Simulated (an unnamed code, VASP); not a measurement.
## SiF: VASP beside the unnamed code

File INCAR:

```
SYSTEM = SiF
ALGO = Normal
EDIFF = 1E-6
EDIFFG = -0.04
ENCUT = 600
GGA = PE
IBRION = 2
ISIF = 3
ISMEAR = 0
LASPH = .TRUE.
LCHARG = .FALSE.
LREAL = .FALSE.
LWAVE = .FALSE.
NELM = 60
NSW = 90
PREC = Accurate
SIGMA = 0.1
```

KPOINTS

```
k-points
0
G
  6 6 2
  0 0 0
```

Contents of POSCAR:

```
SiF
1.0
    3.1326857900      0.0000000000      0.0000000000
   -1.5663429000      2.7129854800      0.0000000000
    0.0000000000      0.0000000000     10.3227612300
Si F
4 4
Direct
    0.6666666700      0.3333333300      0.1250000000
    0.6666666700      0.3333333300      0.3750000000
    0.3333333300      0.6666666700      0.6250000000
    0.3333333300      0.6666666700      0.8750000000
    0.0000000000      0.0000000000      0.0000000000
    0.3333333300      0.6666666700      0.2500000000
    0.0000000000      0.0000000000      0.5000000000
    0.6666666700      0.3333333300      0.7500000000
```

Input for the unnamed code:

```yaml
crystal:
  lattice:
    - [3.13268579, 0.0, 0.0]
    - [-1.5663429, 2.71298548, 0.0]
    - [0.0, 0.0, 10.32276123]
  atoms:
    - { symbol: Si, position: [0.66666667, 0.33333333, 0.125] }
    - { symbol: Si, position: [0.66666667, 0.33333333, 0.375] }
    - { symbol: Si, position: [0.33333333, 0.66666667, 0.625] }
    - { symbol: Si, position: [0.33333333, 0.66666667, 0.875] }
    - { symbol: F, position: [0.0, 0.0, 0.0] }
    - { symbol: F, position: [0.33333333, 0.66666667, 0.25] }
    - { symbol: F, position: [0.0, 0.0, 0.5] }
    - { symbol: F, position: [0.66666667, 0.33333333, 0.75] }
basis:
  ecutwfc: 420
kpoints:
  mp_grid: { grid: [6, 6, 2] }
hamiltonian:
  xc: pbe
scf:
  occupations: { method: gaussian, width: 0.1 }
  lower_state_search: "off"
output:
  forces: true
  stress: true
  eigenvalues: true
relax:
  adjacent_minimum: "off"
  f_tol: 0.04
  max_steps: 70
  cell: { stress_tol: 0.4 }
```

Alike in both runs: task relaxation of cell and atoms; functional PBE; k mesh 6 × 6 × 2; occupations gaussian, width 0.1 eV; no spin polarisation.

|  | VASP | unnamed code |
| --- | --- | --- |
| version | VASP 6.6.1 | unnamed code |
| potentials or method | VASP PAW PBE potentials, release 64 (Si, F), cutoff 600 eV | scalar-relativistic, plane waves, PAW |
| valence electrons in the cell | 44 | 44 |

```csv
,VASP,unnamed code,unnamed code less VASP
"gap on the k mesh at the Fermi level, each at its own relaxed structure (eV)",none,none,-
relaxed volume (Å³/atom),13.57,14.11,+0.535
relaxed length of the cell vector where the two differ most in proportion (Å),3.931,4.030,+0.0993
```

A gap of «none» marks a metal or a gap that the smearing closes.

The k mesh is coarse, so the values compare programs but aren't converged. Noted on VASP's run: the volume moved by over 15 %.

Cost of the runs:

- unnamed code: 58 s of wall time on 1 thread of an AMD EPYC 7R43 (Zen 3), started by `dft run input.yaml --threads 1 --pin off --max-ram 2048MiB --backend cpu --events-out ev --progress --plain --runs-dir out`.

Each run was timed once on a host shared with other jobs, which can slow it. The unnamed code's time covers its whole relaxation, of 20 steps. The unnamed code was a development build.
